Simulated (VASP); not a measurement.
# ZrO2 (Fm-3m) in VASP: settings compared, part 2 of 2

VASP 6.6.1. The steps go on from the part before.

## Step 3: Single point, LDA (11.21 Å³/atom)

This run uses another cell than the first one, of 11.21 Å³/atom.

Input file INCAR:

```
PREC = Accurate
ENCUT = 600
EDIFF = 1E-6
ISMEAR = -1
SIGMA = 0.05
LREAL = F
LASPH = T
NELM = 120
ALGO = Normal
ISIF = 2
LWAVE = F
LCHARG = F
NBANDS = 19
GGA_COMPAT = F
```

Input file KPOINTS:

```
regular mesh
0
Gamma
  9 9 9
```

Input file POSCAR:

```
ZrO2
1.0
    0.0000000000      2.5619279831      2.5619279831
    2.5619279831      0.0000000000      2.5619279831
    2.5619279831      2.5619279831      0.0000000000
Zr O
1 2
Direct
    0.0000000000      0.0000000000      0.0000000000
    0.7500000000      0.7500000000      0.7500000000
    0.2500000000      0.2500000000      0.2500000000
```

Potentials or basis: VASP PAW LDA potentials, release 64 (Zr_sv, O).

Command:

```
$ cat potpaw_LDA.64/Zr_sv/POTCAR potpaw_LDA.64/O/POTCAR > POTCAR
$ mpirun -np 1 vasp_std > vasp.out
```

OUTCAR:

```text
PREC = Accurate
   ENCUT = 600
   EDIFF = 1E-6
   ISMEAR = -1
   LREAL = F
   LASPH = T
   NELM = 120
   ISIF = 2

 ion  position               nearest neighbor table
   1  0.000  0.000  0.000-   2 2.22   2 2.22   2 2.22   3 2.22   3 2.22   3 2.22   3 2.22   2 2.22

   2  0.750  0.750  0.750-   1 2.22   1 2.22   1 2.22   1 2.22
   3  0.250  0.250  0.250-   1 2.22   1 2.22   1 2.22   1 2.22

  LATTYP: Found a face centered cubic cell.
 ALAT       =     5.1238559662

  Lattice vectors:

 A1 = (   0.0000000000,   2.5619279831,   2.5619279831)
 A2 = (   2.5619279831,   0.0000000000,   2.5619279831)
 A3 = (   2.5619279831,   2.5619279831,   0.0000000000)

Analysis of symmetry for initial positions (statically):
=====================================================================
 Subroutine PRICEL returns:
 Original cell was already a primitive cell.

 Routine SETGRP: Setting up the symmetry group for a
 face centered cubic supercell.

 Subroutine GETGRP returns: Found 48 space group operations
 (whereof 48 operations were pure point group operations)
 out of a pool of 48 trial point group operations.

The static configuration has the point symmetry O_h .

Analysis of symmetry for dynamics (positions and initial velocities):
=====================================================================
 Subroutine PRICEL returns:
 Original cell was already a primitive cell.

 Routine SETGRP: Setting up the symmetry group for a
 face centered cubic supercell.

 Subroutine GETGRP returns: Found 48 space group operations
 (whereof 48 operations were pure point group operations)
 out of a pool of 48 trial point group operations.

The dynamic configuration has the point symmetry O_h .

 Subroutine INISYM returns: Found 48 space group operations
 (whereof 48 operations are pure point group operations),
 and found     1 'primitive' translations

----------------------------------------------------------------------------------------

                                     Primitive cell

  volume of cell :      33.6303

  direct lattice vectors                    reciprocal lattice vectors
     0.000000000  2.561927983  2.561927983    -0.195165517  0.195165517  0.195165517
     2.561927983  0.000000000  2.561927983     0.195165517 -0.195165517  0.195165517
     2.561927983  2.561927983  0.000000000     0.195165517  0.195165517 -0.195165517

  length of vectors
     3.623113300  3.623113300  3.623113300     0.338036592  0.338036592  0.338036592

  position of ions in fractional coordinates (direct lattice)
     0.000000000  0.000000000  0.000000000
     0.750000000  0.750000000  0.750000000
     0.250000000  0.250000000  0.250000000

  ion indices of the primitive-cell ions
   primitive index   ion index
                 1           1
                 2           2
                 3           3

----------------------------------------------------------------------------------------

 KPOINTS: regular mesh

Automatic generation of k-mesh.
 Grid dimensions read from file:
 generate k-points for:    9    9    9

 Generating k-lattice:

  Cartesian coordinates                     Fractional coordinates (reciprocal lattice)
    -0.021685057  0.021685057  0.021685057     0.111111111  0.000000000  0.000000000
     0.021685057 -0.021685057  0.021685057     0.000000000  0.111111111  0.000000000
     0.021685057  0.021685057 -0.021685057     0.000000000  0.000000000  0.111111111

  Length of vectors
     0.037559621  0.037559621  0.037559621

  Shift w.r.t. Gamma in fractional coordinates (k-lattice)
     0.000000000  0.000000000  0.000000000

 Subroutine IBZKPT returns following result:
 ===========================================

 Found     35 irreducible k-points:

 Following reciprocal coordinates:
            Coordinates               Weight
  0.000000  0.000000  0.000000      1.000000
  0.111111  0.000000  0.000000      8.000000
  0.222222  0.000000  0.000000      8.000000
  0.333333  0.000000  0.000000      8.000000
  0.444444  0.000000  0.000000      8.000000
  0.111111  0.111111  0.000000      6.000000
[... 16 lines left out ...]
 -0.333333  0.333333  0.000000     12.000000
  0.444444  0.444444  0.000000      6.000000
 [... further k-points ...]
   k-points           NKPTS =     35   k-points in BZ     NKDIM =     35   number of bands    NBANDS=     19
   number of dos      NEDOS =    301   number of ions     NIONS =      3
   total plane-waves  NPLWV =  27000
   dimension x,y,z NGX =    30 NGY =   30 NGZ =   30
   dimension x,y,z NGXF=    60 NGYF=   60 NGZF=   60
   ions per type =               1   2
   NGX,Y,Z   is equivalent  to a cutoff of  13.77, 13.77, 13.77 a.u.
   NGXF,Y,Z  is equivalent  to a cutoff of  27.53, 27.53, 27.53 a.u.
 SYSTEM =  unknown system
   PREC   = accura    normal or accurate (medium, high low for compatibility)
   ISTART =      0    job   : 0-new  1-cont  2-samecut
   ICHARG =      2    charge: 1-file 2-atom 10-const
   ISPIN  =      1    spin polarized calculation?
   LNONCOLLINEAR =      F non collinear calculations
   LSORBIT =      F    spin-orbit coupling
   LASPH  =      T    aspherical Exc in radial PAW
   ENCUT  =  600.0 eV  44.10 Ry    6.64 a.u.   7.24  7.24  7.24*2*pi/ulx,y,z
   NELM   =    120;   NELMIN=  2; NELMDL= -5     # of ELM steps
   EDIFF  = 0.1E-05   stopping-criterion for ELM
   LREAL  =      F    real-space projection
   EDIFFG = 0.1E-04   stopping-criterion for IOM
   NSW    =      0    number of steps for IOM
   IBRION =     -1    ionic relax: 0-MD 1-quasi-New 2-CG
   NFREE  =      0    steps in history (QN), initial steepest desc. (CG)
   ISIF   =      2    stress and relaxation
   ISYM   =      2    0-nonsym 1-usesym 2-fastsym
   POTIM  = 0.5000    time-step for ionic-motion
   TEBEG  =    0.0;   TEEND  =   0.0 temperature during run
   PSTRESS=    0.0 pullay stress
   NELECT =      24.0000    total number of electrons
   NUPDOWN=      -1.0000    fix difference up-down
   EMIN   =  10.00;   EMAX   =-10.00  energy-range for DOS
   EFERMI =   0.00;   METHOD = LEGACY
   ISMEAR =    -1;   SIGMA  =   0.05  broadening in eV -4-tet -1-fermi 0-gaus
   EFERMI_NEDOS =   21; number of points for ismear=-14 and -15
   IALGO  =     38    algorithm
   IMIX   =      4    mixing-type and parameters
     AMIX     =   0.40;   BMIX     =  1.00
     AMIX_MAG =   1.60;   BMIX_MAG =  1.00
  volume/ion in A,a.u.               =      11.21        75.65
  Fermi-wavevector in a.u.,A,eV,Ry     =   1.462969  2.764610 29.120237  2.140277
  Thomas-Fermi vector in A             =   2.579119
   LORBIT       =      0    0 simple, 1 ext, 2 COOP (PROOUT), +10 PAW based schemes
   GGA     = CA    functional components
   LHFCALC =     F    Hartree Fock is set to
   AEXX    =    0.0000 exact exchange contribution
   IVDW    =     0    specifies the selected vdW correction
   LEPSILON=     F    determine dielectric tensor
   LRPA    =     F    only Hartree local field effects (RPA)
 non-spin polarized calculation
  energy-cutoff  :      600.00
  volume of cell :       33.63
 maximum number of plane-waves:      1139
 NGX is ok and might be reduce to    30
   NGX = 15   NGY = 15   NGZ = 15

 number of electron      23.9999993 magnetization

 Free energy of the ion-electron system (eV)
  ---------------------------------------------------
  ext. energy  EPLUGINS =         0.00000000
  ---------------------------------------------------
  free energy    TOTEN  =       -31.29863499 eV

  energy without entropy =      -31.29863499  energy(sigma->0) =      -31.29863499

 E-fermi :   7.7575     XC(G=0): -12.1722

 val. band max:        6.6637141260   @ k =  -0.4444   0.4444   0.0000
 cond. band min:       9.8919736094   @ k =   0.0000   0.0000   0.0000
 fundamental gap:      3.2282594834
 Fermi energy:         7.7575412812

 k-point     1 :       0.0000    0.0000    0.0000
  band No.  band energies     occupation
      1     -41.1122      2.00000
      2     -19.0960      2.00000
      3     -19.0960      2.00000
      4     -19.0960      2.00000
      5     -11.1154      2.00000
      6      -8.5197      2.00000
[... 11 lines left out ...]
     18      15.8696      0.00000
     19      20.6196      0.00000
[... 485 lines left out ...]
 k-point    24 :       0.4444    0.4444    0.0000
  band No.  band energies     occupation
      1     -41.0554      2.00000
      2     -19.7668      2.00000
      3     -19.2580      2.00000
      4     -19.2580      2.00000
      5      -9.7076      2.00000
      6      -9.1006      2.00000
[... 11 lines left out ...]
     18      18.4983      0.00000
     19      21.2616      0.00000

 [... further k-points ...]

------------------------ aborting loop because EDIFF is reached ----------------------------------------

  FORCE on cell =-STRESS in cart. coord.  units (eV):
  Direction    XX          YY          ZZ          XY          YZ          ZX
  --------------------------------------------------------------------------------------
  -------------------------------------------------------------------------------------
  Total       -2.8089545     -2.8089545     -2.8089545      0.0000000      0.0000000      0.0000000
  in kB     -133.8210837   -133.8210837   -133.8210837      0.0000000      0.0000000      0.0000000
  external PRESSURE =    -133.8210837 kB  Pullay stress =       0.0000000 kB

 VOLUME and BASIS-vectors are now :
 -----------------------------------------------------------------------------
  energy-cutoff  :      600.00
  volume of cell :       33.63
      direct lattice vectors                 reciprocal lattice vectors
     0.000000000  2.561927983  2.561927983    -0.195165517  0.195165517  0.195165517
     2.561927983  0.000000000  2.561927983     0.195165517 -0.195165517  0.195165517
     2.561927983  2.561927983  0.000000000     0.195165517  0.195165517 -0.195165517

 POSITION                                       TOTAL-FORCE (eV/Angst)
 -----------------------------------------------------------------------------------
      0.00000      0.00000      0.00000         0.000000      0.000000      0.000000
      3.84289      3.84289      3.84289         0.000000      0.000000      0.000000
      1.28096      1.28096      1.28096        -0.000000     -0.000000     -0.000000
 -----------------------------------------------------------------------------------
    total drift:                                0.000000     -0.000000      0.000000

  FREE ENERGIE OF THE ION-ELECTRON SYSTEM (eV)
  ---------------------------------------------------
  free  energy   TOTEN  =       -31.2986349852 eV

  energy  without entropy=      -31.2986349852  energy(sigma->0) =      -31.29863499
```

OSZICAR:

```text
N       E                     dE             d eps       ncg     rms          rms(c)
DAV:   1     0.196059812407E+03    0.19606E+03   -0.15260E+04  1330   0.144E+03
DAV:   2    -0.274428690962E+02   -0.22350E+03   -0.21606E+03  1642   0.360E+02
DAV:   3    -0.372379208863E+02   -0.97951E+01   -0.97393E+01  1842   0.728E+01
DAV:   4    -0.375377080898E+02   -0.29979E+00   -0.29908E+00  1857   0.976E+00
DAV:   5    -0.375412384110E+02   -0.35303E-02   -0.35300E-02  1618   0.110E+00    0.236E+01
DAV:   6    -0.315427525367E+02    0.59985E+01   -0.23201E+01  1415   0.385E+01    0.843E+00
DAV:   7    -0.313792240738E+02    0.16353E+00   -0.10845E+00  1578   0.815E+00    0.680E+00
DAV:   8    -0.313188992690E+02    0.60325E-01   -0.42384E-01  1492   0.571E+00    0.294E+00
DAV:   9    -0.312987143862E+02    0.20185E-01   -0.60774E-02  1446   0.225E+00    0.403E-01
DAV:  10    -0.312988331160E+02   -0.11873E-03   -0.43105E-03  1661   0.601E-01    0.309E-01
DAV:  11    -0.312986352452E+02    0.19787E-03   -0.67593E-04  1471   0.251E-01    0.386E-02
DAV:  12    -0.312986362042E+02   -0.95896E-06   -0.49440E-05  1913   0.497E-02    0.140E-02
DAV:  13    -0.312986349950E+02    0.12091E-05   -0.35307E-06  1382   0.135E-02    0.369E-03
DAV:  14    -0.312986349852E+02    0.98621E-08   -0.81481E-07   875   0.905E-03
   1 F= -.31298635E+02 E0= -.31298635E+02  d E =-.132668E-10
```

Run time: 63 s. Hardware: 1 thread of Oxide Virtual Turin-like, shared host; peak memory 0.13 GiB.

Results:

```
Free energy            : -31.2986 eV
Pressure               : -13.4 GPa
Band gap on the k mesh : 3.23 eV (least direct gap 3.71 eV)
```

Levels at points of the mesh, in eV from the valence-band top:
```
           k point  band 9  band 10  band 11  band 12  band 13  band 14  band 15  band 16
(0.00, 0.00, 0.00)   -5.12    -0.48    -0.48    -0.48     3.23     3.23     6.29     9.21
```

Caveat: the cell stands under tension; an odd mesh through Γ misses points on the zone boundary, where band edges can lie.

## Step 4: Single point, r2SCAN (10.77 Å³/atom)

This run uses another cell than the first one, of 10.77 Å³/atom.

Input file POSCAR:

```
ZrO2
1.0
    0.0000000000      2.5279911663      2.5279911663
    2.5279911663      0.0000000000      2.5279911663
    2.5279911663      2.5279911663      0.0000000000
Zr O
1 2
Direct
    0.0000000000      0.0000000000      0.0000000000
    0.7500000000      0.7500000000      0.7500000000
    0.2500000000      0.2500000000      0.2500000000
```

Input file INCAR.step1:

```
  PREC = Accurate
  ENCUT = 660
  ISMEAR = -1
  SIGMA = 0.05
  LREAL = False
  LASPH = True
  NELM = 120
  NBANDS = 19
  GGA = PE
  ALGO = Normal
  EDIFF = 1E-5
  LWAVE = True
  LCHARG = False
  GGA_COMPAT = False
```

Input file INCAR.step2:

```
  PREC = Accurate
  ENCUT = 660
  EDIFF = 1E-6
  ISMEAR = -1
  SIGMA = 0.05
  LREAL = False
  LASPH = True
  NELM = 120
  ALGO = Normal
  ISIF = 2
  LWAVE = False
  LCHARG = False
  METAGGA = R2SCAN
  LMIXTAU = True
  NBANDS = 19
  ISTART = 1
  GGA_COMPAT = False
```

KPOINTS is that of step 3.

Potentials or basis: VASP PAW PBE potentials, release 64 (Zr_sv, O).

Command:

```
$ cat potpaw_PBE.64/Zr_sv/POTCAR potpaw_PBE.64/O/POTCAR > POTCAR
$ cp INCAR.step1 INCAR
$ mpirun -np 1 vasp_std > vasp.out
$ cp INCAR.step2 INCAR
$ mpirun -np 1 vasp_std > vasp.out
```

It took 4.6 min on 1 thread of Oxide Virtual Turin-like, shared host; peak memory 0.16 GiB.

The run converged. Its results:

* Free energy: -45.8533 eV
* Pressure: 5.3 GPa
* Band gap on the k mesh: 3.99 eV (least direct gap 4.49 eV)

Levels at points of the mesh, in eV from the valence-band top:
| k point | band 9 | band 10 | band 11 | band 12 | band 13 | band 14 | band 15 | band 16 |
| --- | --- | --- | --- | --- | --- | --- | --- | --- |
| (0.00, 0.00, 0.00) | -5.38 | -0.50 | -0.50 | -0.50 | 3.99 | 3.99 | 7.39 | 10.28 |

Caveat: the cell stands under pressure; the PAW data sets were made with another functional, which shifts forces and pressure a little; an odd mesh through Γ misses points on the zone boundary, where band edges can lie.

## Step 5: Single point, r2SCAN50

This run uses another cell than the first one, of 10.64 Å³/atom.

Input file POSCAR:

```
ZrO2
1.0
    0.0000000000      2.5177927026      2.5177927026
    2.5177927026      0.0000000000      2.5177927026
    2.5177927026      2.5177927026      0.0000000000
Zr O
1 2
Direct
    0.0000000000      0.0000000000      0.0000000000
    0.7500000000      0.7500000000      0.7500000000
    0.2500000000      0.2500000000      0.2500000000
```

Input file INCAR.step1:

```
PREC     = Accurate       # precision mode
ENCUT    = 580            # plane-wave cutoff, eV
EDIFF    = 1E-5           # SCF threshold, eV
ISMEAR   = -1             # smearing method
SIGMA    = 0.05           # smearing width, eV
LREAL    = F              # projectors in reciprocal space
LASPH    = T              # aspherical terms in the spheres
NELM     = 120            # most SCF steps
ALGO     = Normal         # electronic algorithm
ISIF     = 2              # what is computed and relaxed
LWAVE    = T              # write WAVECAR
NBANDS   = 19             # bands
GGA      = PE             # functional
GGA_COMPAT= F
```

Input file INCAR.step2:

```
PREC     = Accurate       # precision mode
ENCUT    = 580            # plane-wave cutoff, eV
EDIFF    = 1E-6           # SCF threshold, eV
ISMEAR   = -1             # smearing method
SIGMA    = 0.05           # smearing width, eV
LREAL    = F              # projectors in reciprocal space
LASPH    = T              # aspherical terms in the spheres
NELM     = 120            # most SCF steps
ALGO     = Normal         # electronic algorithm
ISIF     = 2              # what is computed and relaxed
LWAVE    = F              # write WAVECAR
LCHARG   = T              # write CHGCAR
METAGGA  = R2SCAN         # meta-GGA
LHFCALC  = T              # exact exchange
AEXX     = 0.5            # exact-exchange fraction
LMIXTAU  = T            
PRECFOCK = Normal       
LELF     = T              # ELF
LVHAR    = T            
NBANDS   = 19             # bands
ISTART   = 1            
GGA_COMPAT= F
```

Input file KPOINTS:

```
Automatic mesh
0
Gamma
  5 5 5
```

Command:

```
$ cat potpaw_PBE.64/Zr_sv/POTCAR potpaw_PBE.64/O/POTCAR > POTCAR
$ cp INCAR.step1 INCAR
$ mpirun -np 1 vasp_std > vasp.out
$ cp INCAR.step2 INCAR
$ mpirun -np 1 vasp_std > vasp.out
```

Run time: 55 min. Hardware: 1 thread of Oxide Virtual Turin-like, shared host; peak memory 0.16 GiB.

Results (log left out):

* Free energy: -53.9971 eV
* Pressure: 0.3 GPa
* Band gap on the k mesh: 8.84 eV (least direct gap 9.28 eV)

Levels at points of the mesh, in eV from the valence-band top:
```tsv
k point	band 8	band 9	band 10	band 11	band 12	band 13	band 14	band 15	band 16	band 17
(0.00, 0.00, 0.00)	-6.06	-6.06	-0.44	-0.44	-0.44	8.84	8.84	11.86	15.93	15.93
```

Caveat: the k points lie up to 0.43 Å⁻¹ apart; the PAW data sets were made with another functional, which shifts forces and pressure a little; an odd mesh through Γ misses points on the zone boundary, where band edges can lie.

## Step 6: The runs side by side

| level | potentials or basis | cell | k mesh | cutoff (eV) | smearing | grid for exact exchange (PRECFOCK) | share of exact exchange | gap on the mesh (eV) | pressure (GPa) |
| --- | --- | --- | --- | --- | --- | --- | --- | --- | --- |
| r2SCAN+rVV10 | VASP PAW PBE potentials, release 64 (Zr_sv, O) | a = 3.599 Å, angles 60.0°, 3 atoms | 9 × 9 × 9 | 660 | gaussian 0.01 eV | - | - | 3.91 | -1.6 |
| LDA | VASP PAW LDA potentials, release 64 (Zr_sv, O) | a = 3.623 Å, angles 60.0°, 3 atoms | 9 × 9 × 9 | 600 | fermi-dirac 0.05 eV | - | - | 3.23 | -13.4 |
| r2SCAN | VASP PAW PBE potentials, release 64 (Zr_sv, O) | a = 3.575 Å, angles 60.0°, 3 atoms | 9 × 9 × 9 | 660 | fermi-dirac 0.05 eV | - | - | 3.99 | 5.3 |
| r2SCAN50 | VASP PAW PBE potentials, release 64 (Zr_sv, O) | a = 3.561 Å, angles 60.0°, 3 atoms | 5 × 5 × 5 | 580 | fermi-dirac 0.05 eV | Normal | 0.5 | 8.84 | 0.3 |

Alike in all rows: task single point; no spin polarisation.

Caveats: some runs use coarse meshes; an odd mesh through Γ misses points on the zone boundary, where band edges can lie; the PAW data sets were made with another functional, which shifts forces and pressure a little (at least some runs); the cell stands under tension (at least some runs); the cell stands under pressure (at least some runs).

Total energies depend on the potentials used, so only differences within one code and one set of settings carry meaning.
